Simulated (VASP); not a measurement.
Write the native input for VASP 6.6.1 that does the following.

```
Task                   : single point
Functional             : PBE
Potentials or basis    : VASP PAW PBE potentials, release 64 (In_d, P)
Cutoff                 : 500 eV
k mesh                 : 8 × 8 × 8
Occupations            : gaussian, width 0.02 eV
Spin                   : no spin polarisation
Dipole correction      : no
Further INCAR settings : ALGO = Normal; EDIFF = 1e-06; NBANDS = 16
```

The structure of InP lies in POSCAR:

```
InP
1.0
    0.0000000000      2.9799785080      2.9799785080
    2.9799785080      0.0000000000      2.9799785080
    2.9799785080      2.9799785080      0.0000000000
In P
1 1
Direct
    0.0000000000      0.0000000000      0.0000000000
    0.2500000000      0.2500000000      0.2500000000
```

These files were run (other wordings do the same):

INCAR

```
PREC = Accurate
ENCUT = 500
EDIFF = 1E-6
ISMEAR = 0
SIGMA = 0.02
LREAL = False
LASPH = True
NELM = 120
ALGO = Normal
ISIF = 2
LWAVE = False
LCHARG = False
GGA = PE
NBANDS = 16
GGA_COMPAT = False
```

KPOINTS

```
regular mesh
0
Gamma
  8 8 8
```

Potentials or basis: VASP PAW PBE potentials, release 64 (In_d, P).

Command:

```bash
$ cat potpaw_PBE.64/In_d/POTCAR potpaw_PBE.64/P/POTCAR > POTCAR
$ mpirun -np 1 vasp_std > vasp.out
```

Results of the run:

```
Pressure               : -0.1 GPa
Band gap on the k mesh : 0.44 eV
```

Caveat: semilocal functionals underestimate gaps, and a narrow one can read as zero; spin-orbit coupling is left out, which moves the levels of the heavy elements.

Wall time 15 s on 1 thread of Intel Xeon 8481C (shared host), peak memory 0.18 GiB.
